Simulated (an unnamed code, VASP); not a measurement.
## MgZnTe2 in VASP and in the unnamed code

POSCAR

```
MgZnTe2
1.0
    4.4327149037      0.0000000000      0.0000000000
    0.0000000000      4.4327149037      0.0000000000
    0.0000000000      0.0000000000      6.3419944609
Mg Te Zn
1 2 1
Direct
    0.0000000000      0.0000000000      0.0000000000
    0.0000000000      0.5000000000      0.2649432007
    0.5000000000      0.0000000000      0.7350567993
    0.5000000000      0.5000000000      0.5000000000
```

File INCAR.step1:

```
SYSTEM = MgZnTe2
ALGO = Normal
EDIFF = 1E-5
ENCUT = 520
GGA = PE
ISIF = 2
ISMEAR = 0
LASPH = .True.
LREAL = .False.
LWAVE = .True.
NBANDS = 21
NELM = 80
PREC = Accurate
SIGMA = 0.01
```

File INCAR.step2:

```
SYSTEM = MgZnTe2
ALGO = Normal
EDIFF = 1E-7
ENCUT = 520
GGA = PE
HFSCREEN = 0.2079
ISIF = 2
ISMEAR = 0
ISTART = 1
LASPH = .True.
LCHARG = .True.
LELF = .True.
LHFCALC = .True.
LREAL = .False.
LVHAR = .True.
LWAVE = .False.
NBANDS = 21
NELM = 80
PREC = Accurate
PRECFOCK = Normal
SIGMA = 0.01
```

File KPOINTS:

```
k-points
0
Gamma
  4 4 4
  0 0 0
```

Input for the unnamed code:

```yaml
crystal:
  lattice:
    - [4.4327149037, 0.0, 0.0]
    - [0.0, 4.4327149037, 0.0]
    - [0.0, 0.0, 6.3419944609]
  atoms:
    - { symbol: Mg, position: [0.0, 0.0, 0.0] }
    - { symbol: Te, position: [0.0, 0.5, 0.2649432007] }
    - { symbol: Zn, position: [0.5, 0.5, 0.5] }
    - { symbol: Te, position: [0.5, 0.0, 0.7350567993] }
kpoints:
  mp_grid: { grid: [4, 4, 4] }
  band_path:
    path:
      - [0.0, 0.0, 0.0]
      - [0.0, 0.5, 0.0]
      - [0.5, 0.5, 0.0]
      - [0.0, 0.0, 0.5]
      - [0.0, 0.5, 0.5]
      - [0.5, 0.5, 0.5]
    npoints: 1
hamiltonian:
  xc: hse06
scf:
  occupations: { method: fixed }
  n_extra_bands: 5
output:
  forces: true
  stress: true
  eigenvalues: true
```

Alike in both runs: task single point; functional HSE06; k mesh 4 × 4 × 4; no spin polarisation.

|  | VASP | unnamed code |
| --- | --- | --- |
| version | VASP 6.6.1 | unnamed code |
| potentials or method | VASP PAW PBE potentials, release 64 (Mg, Te, Zn) | plane waves, PAW |
| plane-wave cutoff (eV) | 520 | 420 |
| occupations | gaussian, width 0.01 eV | fixed |
| valence electrons in the cell | 26 | 54 |

```csv
,VASP,unnamed code,unnamed code less VASP
gap on the k mesh at the Fermi level (eV),2.41,2.50,+0.091
pressure (GPa),0.2,0.4,+0.15
rms of the force components (eV/Å),0.033,0.030,-0.0030
```

VASP's potentials hold 26 valence electrons a cell and the unnamed code's 54, so a difference there can come from the potentials and not from the codes. The unnamed code's warnings: stress exchange threshold loose, stress scf threshold loose.

Spin-orbit coupling is off throughout.

How long it took:

|  | VASP | unnamed code |
| --- | --- | --- |
| wall time | not given | 144 s |
| run on | 1 core | 2 threads |
| processor | virtual AMD Turin | Arm Neoverse V1 |
| launch command | `mpirun -np 1 vasp_std > vasp.out` | `dft run input.yaml --threads 2 --pin off --max-ram 2211MiB --backend cpu --events-out ev --progress --plain --runs-dir out` |

Each time is that of a single run on a shared host, so it is rough. A time includes anything else that the run computed. The unnamed code was a development build.
